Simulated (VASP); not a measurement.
# InAs (P6_3/mmc) in VASP: single point with HSE06

Aim: the single point of InAs with HSE06.

Program: VASP 6.6.1. These are calculated values, not measurements. Logs are shortened: lines on timing, memory, paths and dates and some standing lists are left out, and cuts for length are marked.

**1. The cell of the first run**

Symmetry: P6_3/mmc, No. 194, hexagonal system. The conventional cell has a = 4.608 Å, b = 4.608 Å, c = 5.996 Å, α = 90.00°, β = 90.00°, γ = 120.00°. In (site symmetry -6m2) has 5 As at 2.66 to 3.00 Å within 3.5 Å. As (site symmetry -6m2) has 5 In at 2.66 to 3.00 Å within 3.5 Å.

**2. Single point, HSE06**

The input, POSCAR:

```
InAs
1.0
    4.6076318978      0.0000000000      0.0000000000
   -2.3038159489      3.9903262748      0.0000000000
    0.0000000000      0.0000000000      5.9962437785
In As
2 2
Direct
    0.3333333333      0.6666666667      0.2500000000
    0.6666666667      0.3333333333      0.7500000000
    0.6666666667      0.3333333333      0.2500000000
    0.3333333333      0.6666666667      0.7500000000
```

The input, INCAR.step1:

```
ALGO = Normal
EDIFF = 1E-5
ENCUT = 400
GGA = PE
GGA_COMPAT = False
ISIF = 2
ISMEAR = -1
LASPH = True
LCHARG = False
LREAL = False
LWAVE = True
NBANDS = 26
NELM = 120
PREC = Accurate
SIGMA = 0.02
```

The input, INCAR.step2:

```
ALGO = Normal
EDIFF = 1E-6
ENCUT = 400
GGA = PE
GGA_COMPAT = False
HFSCREEN = 0.2079
ISIF = 2
ISMEAR = -1
ISTART = 1
LASPH = True
LCHARG = False
LHFCALC = True
LREAL = False
LWAVE = False
NBANDS = 26
NELM = 120
PREC = Accurate
PRECFOCK = Normal
SIGMA = 0.02
```

The input, KPOINTS:

```
k-points
0
Gamma
  6 6 2
```

Potentials or basis: VASP PAW PBE potentials, release 64 (In_d, As).

The run is started by

```bash
$ cat potpaw_PBE.64/In_d/POTCAR potpaw_PBE.64/As/POTCAR > POTCAR
$ cp INCAR.step1 INCAR
$ mpirun -np 1 vasp_std > vasp.out
$ cp INCAR.step2 INCAR
$ mpirun -np 1 vasp_std > vasp.out
```

OUTCAR:

```text
EDIFF = 1E-6
   ENCUT = 400
   GGA = PE
   HFSCREEN = 0.2079
   ISIF = 2
   ISMEAR = -1
   ISTART = 1
   LASPH = True
   LHFCALC = True
   LREAL = False
   NELM = 120
   PREC = Accurate
   PRECFOCK = Normal

 ion  position               nearest neighbor table
   1  0.333  0.667  0.250-   3 2.66   3 2.66   3 2.66   4 3.00   4 3.00   2 4.01   2 4.01   2 4.01
                             2 4.01   2 4.01   2 4.01
   2  0.667  0.333  0.750-   4 2.66   4 2.66   4 2.66   3 3.00   3 3.00   1 4.01   1 4.01   1 4.01
                             1 4.01   1 4.01   1 4.01
   3  0.667  0.333  0.250-   1 2.66   1 2.66   1 2.66   2 3.00   2 3.00
   4  0.333  0.667  0.750-   2 2.66   2 2.66   2 2.66   1 3.00   1 3.00

  LATTYP: Found a hexagonal cell.
 ALAT       =     4.6076318978
 C/A-ratio  =     1.3013721390

  Lattice vectors:

 A1 = (   4.6076318978,   0.0000000000,   0.0000000000)
 A2 = (  -2.3038159489,   3.9903262748,   0.0000000000)
 A3 = (   0.0000000000,   0.0000000000,   5.9962437785)

Analysis of symmetry for initial positions (statically):
=====================================================================
 Subroutine PRICEL returns:
 Original cell was already a primitive cell.

 Routine SETGRP: Setting up the symmetry group for a
 hexagonal supercell.

 Subroutine GETGRP returns: Found 24 space group operations
 (whereof 12 operations were pure point group operations)
 out of a pool of 24 trial point group operations.

The static configuration has the point symmetry D_3d.
 The point group associated with its full space group is D_6h.

Analysis of symmetry for dynamics (positions and initial velocities):
=====================================================================
 Subroutine PRICEL returns:
 Original cell was already a primitive cell.

 Routine SETGRP: Setting up the symmetry group for a
 hexagonal supercell.

 Subroutine GETGRP returns: Found 24 space group operations
 (whereof 12 operations were pure point group operations)
 out of a pool of 24 trial point group operations.

The dynamic configuration has the point symmetry D_3d.
 The point group associated with its full space group is D_6h.

 Subroutine INISYM returns: Found 24 space group operations
 (whereof 12 operations are pure point group operations),
 and found     1 'primitive' translations

----------------------------------------------------------------------------------------

                                     Primitive cell

  volume of cell :     110.2467

  direct lattice vectors                    reciprocal lattice vectors
     4.607631898  0.000000000  0.000000000     0.217031226  0.125303037  0.000000000
    -2.303815949  3.990326275  0.000000000     0.000000000  0.250606074  0.000000000
     0.000000000  0.000000000  5.996243779     0.000000000  0.000000000  0.166771072

  length of vectors
     4.607631898  4.607631898  5.996243779     0.250606074  0.250606074  0.166771072

  position of ions in fractional coordinates (direct lattice)
     0.333333333  0.666666667  0.250000000
     0.666666667  0.333333333  0.750000000
     0.666666667  0.333333333  0.250000000
     0.333333333  0.666666667  0.750000000

  ion indices of the primitive-cell ions
   primitive index   ion index
                 1           1
                 2           2
                 3           3
                 4           4

----------------------------------------------------------------------------------------

 KPOINTS: k-points

Automatic generation of k-mesh.
 Grid dimensions read from file:
 generate k-points for:    6    6    2

 Generating k-lattice:

  Cartesian coordinates                     Fractional coordinates (reciprocal lattice)
     0.036171871  0.020883839  0.000000000     0.166666667  0.000000000  0.000000000
     0.000000000  0.041767679  0.000000000     0.000000000  0.166666667  0.000000000
     0.000000000  0.000000000  0.083385536     0.000000000  0.000000000  0.500000000

  Length of vectors
     0.041767679  0.041767679  0.083385536

  Shift w.r.t. Gamma in fractional coordinates (k-lattice)
     0.000000000  0.000000000  0.000000000

 Subroutine IBZKPT returns following result:
 ===========================================

 Found     14 irreducible k-points:

 Following reciprocal coordinates:
            Coordinates               Weight
  0.000000  0.000000  0.000000      1.000000
  0.166667 -0.000000  0.000000      6.000000
  0.333333  0.000000  0.000000      6.000000
  0.500000  0.000000  0.000000      3.000000
  0.166667  0.166667  0.000000      6.000000
  0.333333  0.166667  0.000000     12.000000
  0.333333  0.333333  0.000000      2.000000
  0.000000  0.000000  0.500000      1.000000
  0.166667 -0.000000  0.500000      6.000000
  0.333333  0.000000  0.500000      6.000000
  0.500000  0.000000  0.500000      3.000000
  0.166667  0.166667  0.500000      6.000000
  0.333333  0.166667  0.500000     12.000000
  0.333333  0.333333  0.500000      2.000000
   k-points           NKPTS =     14   k-points in BZ     NKDIM =     72   number of bands    NBANDS=     26
   number of dos      NEDOS =    301   number of ions     NIONS =      4
   total plane-waves  NPLWV =  36000
   dimension x,y,z NGX =    30 NGY =   30 NGZ =   40
   dimension x,y,z NGXF=    60 NGYF=   60 NGZF=   80
   ions per type =               2   2
   NGX,Y,Z   is equivalent  to a cutoff of  10.82, 10.82, 11.09 a.u.
   NGXF,Y,Z  is equivalent  to a cutoff of  21.65, 21.65, 22.18 a.u.
 SYSTEM =  unknown system
   PREC   = accura    normal or accurate (medium, high low for compatibility)
   ISTART =      1    job   : 0-new  1-cont  2-samecut
   ICHARG =      0    charge: 1-file 2-atom 10-const
   ISPIN  =      1    spin polarized calculation?
   LNONCOLLINEAR =      F non collinear calculations
   LSORBIT =      F    spin-orbit coupling
   LASPH  =      T    aspherical Exc in radial PAW
   ENCUT  =  400.0 eV  29.40 Ry    5.42 a.u.   7.51  7.51  9.78*2*pi/ulx,y,z
   NELM   =    120;   NELMIN=  2; NELMDL=  0     # of ELM steps
   EDIFF  = 0.1E-05   stopping-criterion for ELM
   LREAL  =      F    real-space projection
   EDIFFG = 0.1E-04   stopping-criterion for IOM
   NSW    =      0    number of steps for IOM
   IBRION =     -1    ionic relax: 0-MD 1-quasi-New 2-CG
   NFREE  =      0    steps in history (QN), initial steepest desc. (CG)
   ISIF   =      2    stress and relaxation
   ISYM   =      3    0-nonsym 1-usesym 2-fastsym
   POTIM  = 0.5000    time-step for ionic-motion
   TEBEG  =    0.0;   TEEND  =   0.0 temperature during run
   PSTRESS=    0.0 pullay stress
   NELECT =      36.0000    total number of electrons
   NUPDOWN=      -1.0000    fix difference up-down
   EMIN   =  10.00;   EMAX   =-10.00  energy-range for DOS
   EFERMI =   0.00;   METHOD = LEGACY
   ISMEAR =    -1;   SIGMA  =   0.02  broadening in eV -4-tet -1-fermi 0-gaus
   EFERMI_NEDOS =   21; number of points for ismear=-14 and -15
   IALGO  =     38    algorithm
   IMIX   =      1    mixing-type and parameters
     AMIX     =   0.40;   BMIX     =  1.00
     AMIX_MAG =   1.60;   BMIX_MAG =  1.00
  volume/ion in A,a.u.               =      27.56       186.00
  Fermi-wavevector in a.u.,A,eV,Ry     =   1.127337  2.130358 17.291497  1.270889
  Thomas-Fermi vector in A             =   2.264023
   LORBIT       =      0    0 simple, 1 ext, 2 COOP (PROOUT), +10 PAW based schemes
   GGA     = PE    functional components
   LHFCALC =     T    Hartree Fock is set to
   PRECFOCK=normal    Normal, Fast or Accurate (Low or Medium for compatibility)
   ENCUT4O =  -1.0   cutoff for four orbital integrals eV
   NKREDX  =     1    reduce k-point grid by
   NKREDY  =     1    reduce k-point grid by
   NKREDZ  =     1    reduce k-point grid by
   AEXX    =    0.2500 exact exchange contribution
   HFSCREEN=    0.2079 screening length (either q_TF or 0.3 A-1)
   HFSCREENC=   0.2079 screening length for correlation (either q_TF or 0.3 A-1)
   ENCUTFOCK=  -1.0 apply spherical cutoff to Coloumb kernel
   IVDW    =     0    specifies the selected vdW correction
   LEPSILON=     F    determine dielectric tensor
   LRPA    =     F    only Hartree local field effects (RPA)
 non-spin polarized calculation
  energy-cutoff  :      400.00
  volume of cell :      110.25
 maximum number of plane-waves:      2023
  NGX = 24; NGY = 24; NGZ = 30

 number of electron      36.0000030 magnetization

 Free energy of the ion-electron system (eV)
  ---------------------------------------------------
  ext. energy  EPLUGINS =         0.00000000
  ---------------------------------------------------
  free energy    TOTEN  =       -17.24363828 eV

  energy without entropy =      -17.23935854  energy(sigma->0) =      -17.24149841

 E-fermi :   4.2847     XC(G=0):  -7.6181

 val. band max:        4.2313493280   @ k =   0.3333   0.1667   0.5000
 cond. band min:       4.3866022899   @ k =   0.0000   0.0000   0.0000
 fundamental gap:      0.1552529619
 Fermi energy:         4.2847421152

 k-point     1 :       0.0000    0.0000    0.0000
  band No.  band energies     occupation
      1     -12.2786      2.00000
      2     -12.0917      2.00000
      3     -12.0917      2.00000
      4     -12.0914      2.00000
      5     -12.0914      2.00000
      6     -12.0690      2.00000
[... 18 lines left out ...]
     25      11.1686      0.00000
     26      11.8960      0.00000

 k-point     2 :       0.1667   -0.0000    0.0000
  band No.  band energies     occupation
      1     -12.2735      2.00000
      2     -12.1103      2.00000
      3     -12.0849      2.00000
      4     -12.0831      2.00000
      5     -12.0779      2.00000
      6     -12.0636      2.00000
[... 18 lines left out ...]
     25      10.9500      0.00000
     26      11.6334      0.00000

 k-point     3 :       0.3333    0.0000    0.0000
  band No.  band energies     occupation
      1     -12.2627      2.00000
      2     -12.1477      2.00000
      3     -12.0682      2.00000
      4     -12.0672      2.00000
      5     -12.0545      2.00000
      6     -12.0508      2.00000
[... 18 lines left out ...]
     25      11.2019      0.00000
     26      12.1666      0.00000

 k-point     4 :       0.5000    0.0000    0.0000
  band No.  band energies     occupation
      1     -12.2560      2.00000
      2     -12.1681      2.00000
      3     -12.0613      2.00000
      4     -12.0580      2.00000
      5     -12.0482      2.00000
      6     -12.0433      2.00000
[... 18 lines left out ...]
     25      12.5245      0.00000
     26      12.9485      0.00000

 k-point     5 :       0.1667    0.1667    0.0000
  band No.  band energies     occupation
      1     -12.2637      2.00000
      2     -12.1400      2.00000
      3     -12.0734      2.00000
      4     -12.0678      2.00000
      5     -12.0611      2.00000
      6     -12.0558      2.00000
[... 18 lines left out ...]
     25      10.9771      0.00000
     26      12.4128      0.00000

 k-point     6 :       0.3333    0.1667    0.0000
  band No.  band energies     occupation
      1     -12.2469      2.00000
      2     -12.1745      2.00000
      3     -12.0629      2.00000
      4     -12.0565      2.00000
      5     -12.0531      2.00000
      6     -12.0470      2.00000
[... 137 lines left out ...]
 k-point    11 :       0.5000    0.0000    0.5000
  band No.  band energies     occupation
      1     -12.1691      2.00000
      2     -12.1691      2.00000
      3     -12.0895      2.00000
      4     -12.0895      2.00000
      5     -12.0575      2.00000
      6     -12.0574      2.00000
[... 18 lines left out ...]
     25      12.4239      0.00000
     26      12.4239      0.00000

 k-point    12 :       0.1667    0.1667    0.5000
  band No.  band energies     occupation
      1     -12.1655      2.00000
      2     -12.1655      2.00000
      3     -12.0909      2.00000
      4     -12.0909      2.00000
      5     -12.0745      2.00000
      6     -12.0745      2.00000
[... 18 lines left out ...]
     25      11.0981      0.00000
     26      11.0981      0.00000

 k-point    13 :       0.3333    0.1667    0.5000
  band No.  band energies     occupation
      1     -12.1626      2.00000
      2     -12.1625      2.00000
      3     -12.0933      2.00000
      4     -12.0933      2.00000
      5     -12.0582      2.00000
      6     -12.0582      2.00000
[... 18 lines left out ...]
     25      12.0746      0.00000
     26      12.0746      0.00000

 k-point    14 :       0.3333    0.3333    0.5000
  band No.  band energies     occupation
      1     -12.1541      2.00000
      2     -12.1541      2.00000
      3     -12.1004      2.00000
      4     -12.1004      2.00000
      5     -12.0525      2.00000
      6     -12.0525      2.00000
[... 18 lines left out ...]
     25      10.5920      0.00000
     26      10.5920      0.00000

------------------------ aborting loop because EDIFF is reached ----------------------------------------

  FORCE on cell =-STRESS in cart. coord.  units (eV):
  Direction    XX          YY          ZZ          XY          YZ          ZX
  --------------------------------------------------------------------------------------
  -------------------------------------------------------------------------------------
  Total        0.2136232      0.2136232     -0.7187600      0.0000000      0.0000000      0.0000000
  in kB        3.1045133      3.1045133    -10.4454950      0.0000000      0.0000000      0.0000000
  external PRESSURE =      -1.4121561 kB  Pullay stress =       0.0000000 kB

 VOLUME and BASIS-vectors are now :
 -----------------------------------------------------------------------------
  energy-cutoff  :      400.00
  volume of cell :      110.25
      direct lattice vectors                 reciprocal lattice vectors
     4.607631898  0.000000000  0.000000000     0.217031226  0.125303037  0.000000000
    -2.303815949  3.990326275  0.000000000     0.000000000  0.250606074  0.000000000
     0.000000000  0.000000000  5.996243779     0.000000000  0.000000000  0.166771072

 POSITION                                       TOTAL-FORCE (eV/Angst)
 -----------------------------------------------------------------------------------
     -0.00000      2.66022      1.49906         0.000000      0.000000     -0.000000
      2.30382      1.33011      4.49718        -0.000000     -0.000000     -0.000000
      2.30382      1.33011      1.49906        -0.000000     -0.000000      0.000000
     -0.00000      2.66022      4.49718         0.000000      0.000000     -0.000000
 -----------------------------------------------------------------------------------
    total drift:                               -0.000000     -0.000000     -0.000001

  FREE ENERGIE OF THE ION-ELECTRON SYSTEM (eV)
  ---------------------------------------------------
  free  energy   TOTEN  =       -17.2436382756 eV

  energy  without entropy=      -17.2393585445  energy(sigma->0) =      -17.24149841
```

Run time: 59 min. Hardware: 1 thread of Intel Xeon 8259CL, shared host; peak memory 0.33 GiB.

Results:

| Item | Value |
| --- | --- |
| Free energy | -17.2436 eV |
| Pressure | -0.1 GPa |
| Band gap on the k mesh | zero (bands 18 and 19 overlap by 0.35 eV) |

Stress tensor (GPa, compression positive):
```
 0.31  0.00  0.00
 0.00  0.31  0.00
 0.00  0.00 -1.04
```

Caveat: the k points lie up to 0.52 Å⁻¹ apart; the PAW data sets were made with another functional, which shifts forces and pressure a little; spin-orbit coupling is left out, which moves the levels of the heavy elements.

The gap in the log of VASP goes by the Fermi energy; the results here count the filled bands.